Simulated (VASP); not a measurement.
Rb: single point with PBEsol

Rb:

```
Rb
1.0
     3.72553    0.00000    0.00000
    -1.86276    3.22640    0.00000
     0.00000    0.00000   12.22980
Rb
4
Direct
  0.00000 0.00000 0.00000
  0.33333 0.66667 0.75000
  0.00000 0.00000 0.50000
  0.66667 0.33333 0.25000
```

This isn't the form of Rb at room conditions, which is bcc.

```yaml
Program: VASP 6.6.1
Task: single point
Functional: PBEsol
Potentials_or_basis: VASP PAW PBE potentials, release 64 (Rb_sv)
Cutoff: 520 eV
k_mesh: 12 × 12 × 4
Occupations: gaussian, width 0.1 eV
Spin: no spin polarisation
```

```yaml
Pressure: 10.0 GPa
Band_gap_on_the_k_mesh: zero (bands 18 and 19 overlap by 2.26 eV)
```

Levels at points of the mesh, in eV from the Fermi level:
```tsv
k point	band 16	band 17	band 18	band 19	band 20	band 21
(0.00, 0.00, 0.00)	-12.54	-3.04	-1.52	-1.52	-0.37	2.50
(0.50, 0.00, 0.00)	-12.71	-0.52	-0.44	0.13	0.39	1.24
(0.00, 0.00, 0.50)	-12.56	-2.59	-2.59	-0.61	-0.61	2.33
(0.50, 0.00, 0.50)	-12.75	-0.22	-0.22	-0.07	-0.07	0.95
```

It took 5.3 min on 1 thread of AMD EPYC 7R43 64-Core Processor (Zen 3), with other jobs on the host, peak memory 0.31 GiB.

Caveat: the cell stands under pressure; the PAW data sets were made with another functional, which shifts forces and pressure a little.
